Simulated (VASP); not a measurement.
# HfZrTe2Se2: single point with PBE+D3(BJ)

The system is HfZrTe2Se2, a slab with vacuum.

```
Zr Se Hf Te
1.0
     3.81008    0.00000    0.00000
    -1.90504    3.29962    0.00000
     0.00000    0.00000   24.39673
Zr Se Hf Te
1 2 1 2
Direct
  0.00000 0.00000 0.24869
  0.33333 0.66667 0.31290
  0.66667 0.33333 0.18445
  0.66667 0.66667 0.52527
  0.33333 0.00000 0.60214
  0.33333 0.00000 0.44892
```

This cell differs from its parent crystal: layers slid over each other, then relaxed in part.

```json
{
 "Program": "VASP 6.6.1",
 "Task": "single point",
 "Functional": "PBE",
 "Dispersion": "D3(BJ)",
 "Potentials or basis": "VASP PAW PBE potentials, release 64 (Zr_sv, Se, Hf_pv, Te)",
 "Cutoff": "400 eV",
 "k mesh": "9 × 9 × 1",
 "Occupations": "gaussian, width 0.05 eV",
 "Spin": "no spin polarisation",
 "Dipole correction": "yes",
 "Further INCAR settings": "ALGO = Normal; EDIFF = 1e-06; NBANDS = 32; NELMDL = -8"
}
```

* Largest force: 0.073 eV/Å
* Band gap on the k mesh: 0.06 eV (least direct gap 0.49 eV)
* Dispersion energy per atom: -0.343 eV

Forces in eV/Å, atoms in the order of the input:
```
Zr  -0.012  0.000 -0.002
Se   0.022 -0.053  0.020
Se   0.012 -0.020 -0.017
Hf  -0.006  0.017 -0.002
Te   0.004 -0.012 -0.019
Te  -0.020  0.068  0.019
```

Levels at points of the mesh, in eV from the valence-band top:
```csv
k point,band 19,band 20,band 21,band 22,band 23,band 24,band 25,band 26,band 27,band 28
"(0.00, 0.00, 0.00)",-0.67,-0.35,-0.34,0.00,0.00,0.83,0.83,1.17,1.62,3.35
```

Wall time 5.6 min on 1 thread of Oxide Virtual Turin-like Processor (shared host), peak memory 0.53 GiB.

Caveat: the cell differs from its parent crystal (layers slid over each other, then relaxed in part); semilocal functionals underestimate gaps, and a narrow one can read as zero; spin-orbit coupling is left out, which moves the levels of the heavy elements.
